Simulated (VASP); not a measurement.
Set up this calculation in VASP 6.6.1, as the native input.

```yaml
Task: relaxation of cell and atoms
Functional: LDA
Potentials_or_basis: VASP PAW LDA potentials, release 64 (S)
Cutoff: 500 eV
k_mesh: 10 × 10 × 10
Occupations: fermi-dirac, width 0.1 eV
Spin: no spin polarisation
Dipole_correction: no
Further_INCAR_settings: ALGO = Normal; EDIFF = 1e-07; IBRION = 2; EDIFFG = -0.02; NSW = 80; ISIF = 3
```

The structure of S lies in POSCAR:

```
S
1.0
    0.0000000000      1.9943503400      1.9943503400
    1.9943503400      0.0000000000      1.9943503400
    1.9943503400      1.9943503400      0.0000000000
S
1
Direct
    0.0000000000      0.0000000000      0.0000000000
```

This isn't the form of S at room conditions, which is orthorhombic, of S8 rings.

One way to write it, as run:

INCAR

```
PREC = Accurate ; ENCUT = 500
EDIFF = 1E-7 ; ISMEAR = -1
SIGMA = 0.1 ; LREAL = False
LASPH = True ; NELM = 120
ALGO = Normal ; ISIF = 3
LWAVE = False ; LCHARG = False
GGA = CA ; IBRION = 2
NSW = 80 ; EDIFFG = -0.02
GGA_COMPAT = False ; NELMIN = 4
```

KPOINTS

```
regular mesh
0
Gamma
  10 10 10
```

Potentials or basis: VASP PAW LDA potentials, release 64 (S).

Run with:

```bash
$ cat potpaw_LDA.64/S/POTCAR > POTCAR
$ mpirun -np 1 vasp_std > vasp.out
```

It gave:

```yaml
Relaxed_volume: 14.65 Å³/atom
Relaxed_cell: a = 2.746 Å, b = 2.746 Å, c = 2.746 Å, α = 60.00°, β = 60.00°, γ = 60.00°
Space_group_after_relaxing_to_0.1_Å: Fm-3m (No. 225)
Energy_gained_by_relaxing: 28.1 meV/atom
Ionic_steps: 3
Pressure_after_relaxing: 0.0 GPa
Band_gap_on_the_k_mesh: zero (bands 3 and 4 overlap by 6.38 eV)
```

Run time: 6.3 s on 1 thread of Intel Xeon 8481C (shared host), peak memory 0.12 GiB.
